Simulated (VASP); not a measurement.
# Sn3Se2S (P-3m1) in VASP: single point with r2SCAN

Aim: the single point of Sn3Se2S with r2SCAN.

Program: VASP 6.6.1. These are calculated values, not measurements. Logs are shortened: lines on timing, memory, paths and dates and some standing lists are left out, and cuts for length are marked.

### 1 The cell of the first run

Symmetry: P-3m1, No. 164, trigonal system. Conventional cell: a = 4.238 Å, b = 4.238 Å, c = 10.372 Å, α = 90.00°, β = 90.00°, γ = 120.00°. Sn (site symmetry -3m) has 6 Se at 3.02 Å within 4.0 Å. Sn (site symmetry 3m) has 3 S at 2.94 Å and 3 Se at 3.02 Å within 3.9 Å. Within 4.0 Å of Se (site symmetry 3m) lie 6 Sn at 3.02 Å. Within 3.9 Å of S (site symmetry -3m) lie 6 Sn at 2.94 Å.

### 2 Single point, r2SCAN

The input, POSCAR:

```
Sn3Se2S
1.0
    4.2375479897      0.0000000000      0.0000000000
   -2.1187739949      3.6698242089      0.0000000000
    0.0000000000      0.0000000000     10.3723161000
Sn Se S
3 2 1
Direct
    0.0000000000      0.0000000000      0.0000000000
    0.3333333333      0.6666666667      0.6577310000
    0.6666666667      0.3333333333      0.3422690000
    0.6666666667      0.3333333333      0.8289100000
    0.3333333333      0.6666666667      0.1710900000
    0.0000000000      0.0000000000      0.5000000000
```

The input, INCAR.step1:

```
PREC = Accurate
ENCUT = 520
ISMEAR = 0
SIGMA = 0.02
LREAL = F
LASPH = T
NELM = 100
NBANDS = 39
GGA = PE
ALGO = Normal
EDIFF = 1E-4
LWAVE = T
LCHARG = F
```

The input, INCAR.step2:

```
PREC = Accurate
ENCUT = 520
EDIFF = 1E-6
ISMEAR = 0
SIGMA = 0.02
LREAL = F
LASPH = T
NELM = 100
ALGO = Normal
ISIF = 2
LWAVE = F
LCHARG = F
METAGGA = R2SCAN
LMIXTAU = T
NBANDS = 39
ISTART = 1
```

The input, KPOINTS:

```
Automatic mesh
0
Gamma
  12 12 4
```

Potentials or basis: VASP PAW PBE potentials, release 64 (Sn_d, Se, S).

Launch:

```
> cat potpaw_PBE.64/Sn_d/POTCAR potpaw_PBE.64/Se/POTCAR potpaw_PBE.64/S/POTCAR > POTCAR
> cp INCAR.step1 INCAR
> mpirun -np 1 vasp_std > vasp.out
> cp INCAR.step2 INCAR
> mpirun -np 1 vasp_std > vasp.out
```

OUTCAR:

```text
PREC = Accurate
   ENCUT = 520
   EDIFF = 1E-6
   ISMEAR = 0
   LREAL = F
   LASPH = T
   NELM = 100
   ISIF = 2
   METAGGA = R2SCAN
   ISTART = 1

 ion  position               nearest neighbor table
   1  0.000  0.000  0.000-   4 3.02   5 3.02   4 3.02   5 3.02   4 3.02   5 3.02
   2  0.333  0.667  0.658-   6 2.94   6 2.94   6 2.94   4 3.02   4 3.02   4 3.02
   3  0.667  0.333  0.342-   6 2.94   6 2.94   6 2.94   5 3.02   5 3.02   5 3.02
   4  0.667  0.333  0.829-   1 3.02   1 3.02   1 3.02   2 3.02   2 3.02   2 3.02
   5  0.333  0.667  0.171-   1 3.02   1 3.02   1 3.02   3 3.02   3 3.02   3 3.02
   6  0.000  0.000  0.500-   2 2.94   3 2.94   3 2.94   2 2.94   3 2.94   2 2.94

  LATTYP: Found a hexagonal cell.
 ALAT       =     4.2375479897
 C/A-ratio  =     2.4477164920

  Lattice vectors:

 A1 = (   4.2375479897,   0.0000000000,   0.0000000000)
 A2 = (  -2.1187739949,   3.6698242089,   0.0000000000)
 A3 = (   0.0000000000,   0.0000000000,  10.3723161000)

Analysis of symmetry for initial positions (statically):
=====================================================================
 Subroutine PRICEL returns:
 Original cell was already a primitive cell.

 Routine SETGRP: Setting up the symmetry group for a
 hexagonal supercell.

 Subroutine GETGRP returns: Found 12 space group operations
 (whereof 12 operations were pure point group operations)
 out of a pool of 24 trial point group operations.

The static configuration has the point symmetry D_3d.

Analysis of symmetry for dynamics (positions and initial velocities):
=====================================================================
 Subroutine PRICEL returns:
 Original cell was already a primitive cell.

 Routine SETGRP: Setting up the symmetry group for a
 hexagonal supercell.

 Subroutine GETGRP returns: Found 12 space group operations
 (whereof 12 operations were pure point group operations)
 out of a pool of 24 trial point group operations.

The dynamic configuration has the point symmetry D_3d.

 Subroutine INISYM returns: Found 12 space group operations
 (whereof 12 operations are pure point group operations),
 and found     1 'primitive' translations

----------------------------------------------------------------------------------------

                                     Primitive cell

  volume of cell :     161.3005

  direct lattice vectors                    reciprocal lattice vectors
     4.237547990  0.000000000  0.000000000     0.235985528  0.136246308  0.000000000
    -2.118773995  3.669824209  0.000000000     0.000000000  0.272492616  0.000000000
     0.000000000  0.000000000 10.372316100     0.000000000  0.000000000  0.096410483

  length of vectors
     4.237547990  4.237547990 10.372316100     0.272492616  0.272492616  0.096410483

  position of ions in fractional coordinates (direct lattice)
     0.000000000  0.000000000  0.000000000
     0.333333333  0.666666667  0.657731000
     0.666666667  0.333333333  0.342269000
     0.666666667  0.333333333  0.828910000
     0.333333333  0.666666667  0.171090000
     0.000000000  0.000000000  0.500000000

  ion indices of the primitive-cell ions
   primitive index   ion index
                 1           1
                 2           2
                 3           3
                 4           4
                 5           5
                 6           6

----------------------------------------------------------------------------------------

 KPOINTS: Automatic mesh

Automatic generation of k-mesh.
 Grid dimensions read from file:
 generate k-points for:   12   12    4

 Generating k-lattice:

  Cartesian coordinates                     Fractional coordinates (reciprocal lattice)
     0.019665461  0.011353859  0.000000000     0.083333333  0.000000000  0.000000000
     0.000000000  0.022707718  0.000000000     0.000000000  0.083333333  0.000000000
     0.000000000  0.000000000  0.024102621     0.000000000  0.000000000  0.250000000

  Length of vectors
     0.022707718  0.022707718  0.024102621

  Shift w.r.t. Gamma in fractional coordinates (k-lattice)
     0.000000000  0.000000000  0.000000000

 Subroutine IBZKPT returns following result:
 ===========================================

 Found     69 irreducible k-points:

 Following reciprocal coordinates:
            Coordinates               Weight
  0.000000  0.000000  0.000000      1.000000
  0.083333  0.000000  0.000000      6.000000
  0.166667  0.000000  0.000000      6.000000
  0.250000  0.000000  0.000000      6.000000
  0.333333  0.000000  0.000000      6.000000
  0.416667  0.000000  0.000000      6.000000
[... 16 lines left out ...]
  0.166667  0.000000  0.250000      6.000000
  0.000000  0.166667  0.250000      6.000000
 [... further k-points ...]
   k-points           NKPTS =     69   k-points in BZ     NKDIM =     69   number of bands    NBANDS=     39
   number of dos      NEDOS =    301   number of ions     NIONS =      6
   total plane-waves  NPLWV =  81920
   dimension x,y,z NGX =    32 NGY =   32 NGZ =   80
   dimension x,y,z NGXF=    64 NGYF=   64 NGZF=  160
   ions per type =               3   2   1
   NGX,Y,Z   is equivalent  to a cutoff of  12.55, 12.55, 12.82 a.u.
   NGXF,Y,Z  is equivalent  to a cutoff of  25.11, 25.11, 25.64 a.u.
 SYSTEM =  unknown system
   PREC   = accura    normal or accurate (medium, high low for compatibility)
   ISTART =      1    job   : 0-new  1-cont  2-samecut
   ICHARG =      0    charge: 1-file 2-atom 10-const
   ISPIN  =      1    spin polarized calculation?
   LNONCOLLINEAR =      F non collinear calculations
   LSORBIT =      F    spin-orbit coupling
   LASPH  =      T    aspherical Exc in radial PAW
   ENCUT  =  520.0 eV  38.22 Ry    6.18 a.u.   7.88  7.88 19.29*2*pi/ulx,y,z
   NELM   =    100;   NELMIN=  2; NELMDL=  0     # of ELM steps
   EDIFF  = 0.1E-05   stopping-criterion for ELM
   LREAL  =      F    real-space projection
   EDIFFG = 0.1E-04   stopping-criterion for IOM
   NSW    =      0    number of steps for IOM
   IBRION =     -1    ionic relax: 0-MD 1-quasi-New 2-CG
   NFREE  =      0    steps in history (QN), initial steepest desc. (CG)
   ISIF   =      2    stress and relaxation
   ISYM   =      2    0-nonsym 1-usesym 2-fastsym
   POTIM  = 0.5000    time-step for ionic-motion
   TEBEG  =    0.0;   TEEND  =   0.0 temperature during run
   PSTRESS=    0.0 pullay stress
   NELECT =      60.0000    total number of electrons
   NUPDOWN=      -1.0000    fix difference up-down
   EMIN   =  10.00;   EMAX   =-10.00  energy-range for DOS
   EFERMI =   0.00;   METHOD = LEGACY
   ISMEAR =     0;   SIGMA  =   0.02  broadening in eV -4-tet -1-fermi 0-gaus
   EFERMI_NEDOS =   21; number of points for ismear=-14 and -15
   IALGO  =     38    algorithm
   IMIX   =      4    mixing-type and parameters
     AMIX     =   0.40;   BMIX     =  1.00
     AMIX_MAG =   1.60;   BMIX_MAG =  1.00
  volume/ion in A,a.u.               =      26.88       181.42
  Fermi-wavevector in a.u.,A,eV,Ry     =   1.177371  2.224909 18.860433  1.386203
  Thomas-Fermi vector in A             =   2.313719
   LORBIT       =      0    0 simple, 1 ext, 2 COOP (PROOUT), +10 PAW based schemes
   METAGGA = R2SCAN    functional components
   LHFCALC =     F    Hartree Fock is set to
   AEXX    =    0.0000 exact exchange contribution
   IVDW    =     0    specifies the selected vdW correction
   LEPSILON=     F    determine dielectric tensor
   LRPA    =     F    only Hartree local field effects (RPA)
 non-spin polarized calculation
 Gauss-broadening in eV      SIGMA  =   0.02
  energy-cutoff  :      520.00
  volume of cell :      161.30
 maximum number of plane-waves:      4392
   NGX = 15   NGY = 15   NGZ = 39

 number of electron      59.9999996 magnetization

 Free energy of the ion-electron system (eV)
  ---------------------------------------------------
  ext. energy  EPLUGINS =         0.00000000
  ---------------------------------------------------
  free energy    TOTEN  =      -113.24778188 eV

  energy without entropy =     -113.24778188  energy(sigma->0) =     -113.24778188

 E-fermi :   5.9106     XC(G=0): -10.1632

 val. band max:        5.8030201487   @ k =   0.0000   0.0000   0.5000
 cond. band min:       6.1695912863   @ k =   0.5000   0.0000   0.5000
 fundamental gap:      0.3665711376
 Fermi energy:         5.9106062339

 k-point     1 :       0.0000    0.0000    0.0000
  band No.  band energies     occupation
      1     -16.7896      2.00000
      2     -16.7896      2.00000
      3     -16.7847      2.00000
      4     -16.7846      2.00000
      5     -16.7839      2.00000
      6     -16.7835      2.00000
[... 31 lines left out ...]
     38      10.2245      0.00000
     39      10.2345      0.00000

 k-point     2 :       0.0833    0.0000    0.0000
  band No.  band energies     occupation
      1     -16.7908      2.00000
      2     -16.7889      2.00000
      3     -16.7855      2.00000
      4     -16.7843      2.00000
      5     -16.7842      2.00000
      6     -16.7834      2.00000
[... 31 lines left out ...]
     38       9.9774      0.00000
     39       9.9981      0.00000

 k-point     3 :       0.1667    0.0000    0.0000
  band No.  band energies     occupation
      1     -16.7946      2.00000
      2     -16.7878      2.00000
      3     -16.7877      2.00000
      4     -16.7851      2.00000
      5     -16.7836      2.00000
      6     -16.7824      2.00000
[... 31 lines left out ...]
     38       9.5390      0.00000
     39       9.6456      0.00000

 k-point     4 :       0.2500    0.0000    0.0000
  band No.  band energies     occupation
      1     -16.8004      2.00000
      2     -16.7905      2.00000
      3     -16.7877      2.00000
      4     -16.7864      2.00000
      5     -16.7832      2.00000
      6     -16.7820      2.00000
[... 31 lines left out ...]
     38       9.6463      0.00000
     39      10.0595      0.00000
[... 754 lines left out ...]
     38      10.0595      0.00000
     39      10.0600      0.00000

 k-point    23 :       0.1667    0.0000    0.2500
  band No.  band energies     occupation
      1     -16.7941      2.00000
      2     -16.7887      2.00000
      3     -16.7878      2.00000
      4     -16.7852      2.00000
      5     -16.7841      2.00000
      6     -16.7828      2.00000
[... 31 lines left out ...]
     38       9.4712      0.00000
     39       9.4852      0.00000

 k-point    24 :       0.0000    0.1667    0.2500
  band No.  band energies     occupation
      1     -16.7950      2.00000
      2     -16.7875      2.00000
      3     -16.7871      2.00000
      4     -16.7851      2.00000
      5     -16.7837      2.00000
      6     -16.7820      2.00000
[... 31 lines left out ...]
     38      10.0256      0.00000
     39      10.0412      0.00000

 [... further k-points ...]

------------------------ aborting loop because EDIFF is reached ----------------------------------------

  FORCE on cell =-STRESS in cart. coord.  units (eV):
  Direction    XX          YY          ZZ          XY          YZ          ZX
  --------------------------------------------------------------------------------------
  -------------------------------------------------------------------------------------
  Total       -1.1119530     -1.1119530     -1.1248983      0.0000000      0.0000000     -0.0000000
  in kB      -11.0448897    -11.0448897    -11.1734735      0.0000000      0.0000000     -0.0000000
  external PRESSURE =     -11.0877509 kB  Pullay stress =       0.0000000 kB

 VOLUME and BASIS-vectors are now :
 -----------------------------------------------------------------------------
  energy-cutoff  :      520.00
  volume of cell :      161.30
      direct lattice vectors                 reciprocal lattice vectors
     4.237547990  0.000000000  0.000000000     0.235985528  0.136246308  0.000000000
    -2.118773995  3.669824209  0.000000000     0.000000000  0.272492616  0.000000000
     0.000000000  0.000000000 10.372316100     0.000000000  0.000000000  0.096410483

 POSITION                                       TOTAL-FORCE (eV/Angst)
 -----------------------------------------------------------------------------------
      0.00000      0.00000      0.00000        -0.000000      0.000000      0.000000
     -0.00000      2.44655      6.82219         0.000000      0.000000      0.015234
      2.11877      1.22327      3.55012        -0.000000      0.000000     -0.015234
      2.11877      1.22327      8.59772        -0.000000     -0.000000     -0.006241
     -0.00000      2.44655      1.77460        -0.000000      0.000000      0.006241
      0.00000      0.00000      5.18616        -0.000000      0.000000      0.000000
 -----------------------------------------------------------------------------------
    total drift:                               -0.000000      0.000000      0.000000

  FREE ENERGIE OF THE ION-ELECTRON SYSTEM (eV)
  ---------------------------------------------------
  free  energy   TOTEN  =      -113.2477818845 eV

  energy  without entropy=     -113.2477818845  energy(sigma->0) =     -113.24778188
```

Run time: 32 min. Hardware: 1 thread of Intel Xeon 8259CL, shared host; peak memory 0.56 GiB.

Results:

```yaml
Free_energy: -113.2478 eV
Pressure: -1.1 GPa
Largest_force: 0.015 eV/Å
Band_gap_on_the_k_mesh: 0.37 eV
```

Forces on the atoms (eV/Å):
```
Sn   0.000  0.000  0.000
Sn   0.000  0.000  0.015
Sn   0.000  0.000 -0.015
Se   0.000  0.000 -0.006
Se   0.000  0.000  0.006
S    0.000  0.000  0.000
```

Levels at points of the mesh, in eV from the valence-band top:
```
           k point  band 28  band 29  band 30  band 31  band 32  band 33
(0.00, 0.00, 0.00)    -2.36    -0.78    -0.75     1.38     1.42     1.70
(0.50, 0.00, 0.00)    -2.90    -1.53    -1.53     1.48     1.59     2.20
(0.00, 0.00, 0.50)    -1.88    -1.83     0.00     0.38     1.19     1.19
(0.50, 0.00, 0.50)    -2.45    -2.43     0.00     0.37     1.21     1.21
```

Caveat: semilocal functionals underestimate gaps, and a narrow one can read as zero; the PAW data sets were made with another functional, which shifts forces and pressure a little; spin-orbit coupling is left out, which moves the levels of the heavy elements. A k mesh can miss the band edges.
